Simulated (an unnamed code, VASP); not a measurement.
Two plane-wave programs on Fe3Co

Contents of POSCAR:

```
Fe3Co
1.0
    4.0235794450      0.0000000000      0.0000000000
    0.0000000000      4.0235794450      0.0000000000
    0.0000000000      0.0000000000      2.8277051700
Fe Co
3 1
Direct
    0.5000000000      0.5000000000      0.0000000000
    0.5000000000      0.0000000000      0.5000000000
    0.0000000000      0.5000000000      0.5000000000
    0.0000000000      0.0000000000      0.0000000000
```

Contents of INCAR.step1:

```
SYSTEM = Fe3Co
PREC = Accurate ; ENCUT = 520
ISMEAR = 0 ; SIGMA = 0.1
LREAL = .FALSE. ; LASPH = .TRUE.
NELM = 150 ; ISPIN = 2
MAGMOM = 2.96 3.16 3.16 2.11 ; LMAXMIX = 4
NBANDS = 28 ; GGA = PE
ALGO = Normal ; EDIFF = 1E-4
LWAVE = .TRUE. ; LCHARG = .FALSE.
```

INCAR.step2

```
SYSTEM = Fe3Co
PREC = Accurate ; ENCUT = 520
EDIFF = 1E-6 ; ISMEAR = 0
SIGMA = 0.1 ; LREAL = .FALSE.
LASPH = .TRUE. ; NELM = 150
ALGO = Normal ; ISIF = 2
LWAVE = .FALSE. ; LCHARG = .TRUE.
ISPIN = 2 ; MAGMOM = 2.96 3.16 3.16 2.11
LORBIT = 11 ; LMAXMIX = 4
METAGGA = R2SCAN ; LMIXTAU = .TRUE.
LELF = .TRUE. ; LVHAR = .TRUE.
NBANDS = 28 ; ISTART = 1
```

The input KPOINTS:

```
Automatic mesh
0
G
  2 2 4
  0 0 0
```

Input for the unnamed code:

```yaml
crystal:
  lattice:
    - [4.023579445, 0.0, 0.0]
    - [0.0, 4.023579445, 0.0]
    - [0.0, 0.0, 2.82770517]
  atoms:
    - { symbol: Fe, position: [0.5, 0.5, 0.0], spin: 2.96 }
    - { symbol: Fe, position: [0.5, 0.0, 0.5], spin: 3.16 }
    - { symbol: Fe, position: [0.0, 0.5, 0.5], spin: 3.16 }
    - { symbol: Co, position: [0.0, 0.0, 0.0], spin: 2.11 }
basis:
  ecutwfc: 500
kpoints:
  mp_grid: { grid: [2, 2, 4] }
hamiltonian:
  xc: r2scan
scf:
  occupations: { method: gaussian, width: 0.1 }
output:
  forces: true
  stress: true
  eigenvalues: true
  populations: true
magnetization:
  spin_polarized: true
```

Alike in both runs: task single point; functional r2SCAN; k mesh 2 × 2 × 4; occupations gaussian, width 0.1 eV; collinear spin.

|  | VASP | unnamed code |
| --- | --- | --- |
| version | VASP 6.6.1 | unnamed code |
| potentials or method | VASP PAW PBE potentials, release 64 (Fe, Co) | scalar-relativistic, plane waves, PAW |
| plane-wave cutoff (eV) | 520 | 500 |
| valence electrons in the cell | 33 | 65 |

```csv
,VASP,unnamed code,unnamed code less VASP
gap on the k mesh at the Fermi level (eV),none,none,-
pressure (GPa),8.1,8.8,+0.75
"traceless stress, the component that is largest in VASP (GPa)",-2.22,-1.86,+0.361
net moment per atom (μB),2.65,2.65,0.000
size of the moment on the site where the two differ most (μB),1.95,2.06,+0.105
```

VASP's potentials were made for PBE, not for r2SCAN. Site moments also hang on the region over which each program counts them. A gap of «none» marks a metal or a gap that the smearing closes. The functional is the same, so the differences come from potentials, cutoffs and numerics. VASP's potentials hold 33 valence electrons a cell and the unnamed code's 65, so a difference there can come from the potentials and not from the codes. The unnamed code's warnings: stability check not made.

The k mesh is coarse, so the values compare programs but aren't converged.

How long it took:

- unnamed code: 9.5 s of wall time on 1 thread of an Intel Xeon 6975P-C (Granite Rapids), started by `dft run input.yaml --threads 1 --pin off --max-ram 2560MiB --backend cpu --events-out ev --progress --plain --runs-dir out`.

Each time is that of a single run on a shared host, so it is rough. A time includes anything else that the run computed. The unnamed code was a development build.
